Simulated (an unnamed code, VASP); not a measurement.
BeGa2 in VASP and in the unnamed code

```
CELL_PARAMETERS angstrom
4.28147 0.00000 0.00000
-2.14074 3.70786 0.00000
0.00000 0.00000 2.72169
ATOMIC_POSITIONS crystal
Be 0.00000 0.00000 0.00000
Ga 0.33333 0.66667 0.50000
Ga 0.66667 0.33333 0.50000
```

Alike in both runs: task relaxation of cell and atoms; functional PBE; k mesh 6 × 6 × 6; occupations gaussian, width 0.1 eV; no spin polarisation.

```csv
,VASP,unnamed code
version,VASP 6.6.1,unnamed code
potentials or method,"VASP PAW PBE potentials, release 64 (Be, Ga_d)","scalar-relativistic, plane waves, PAW"
plane-wave cutoff (eV),600,420
valence electrons in the cell,28,28
```

```csv
,VASP,unnamed code,unnamed code less VASP
"gap on the k mesh at the Fermi level, each at its own relaxed structure (eV)",none,none,-
relaxed volume (Å³/atom),15.59,15.55,-0.043
relaxed length of the cell vector where the two differ most in proportion (Å),2.781,2.777,-0.0034
```

A gap of «none» marks a metal or a gap that the smearing closes.

The k mesh is coarse, so the values compare programs but aren't converged.

Cost of the runs:

|  | VASP | unnamed code |
| --- | --- | --- |
| wall time | not given | 8.7 s |
| run on | 1 core | 1 thread |
| processor | Intel Xeon 6975P-C (Granite Rapids) | Arm Neoverse V1 |
| launch command | `mpirun -np 1 vasp_std > vasp.out` | `dft run input.yaml --threads 1 --pin off --max-ram 2560MiB --backend cpu --events-out ev --progress --plain --runs-dir out` |

Each run was timed once on a shared host, so it is rough. The unnamed code's time covers its whole relaxation, of 5 steps. The unnamed code was a development build. These times show the scale of the cost.
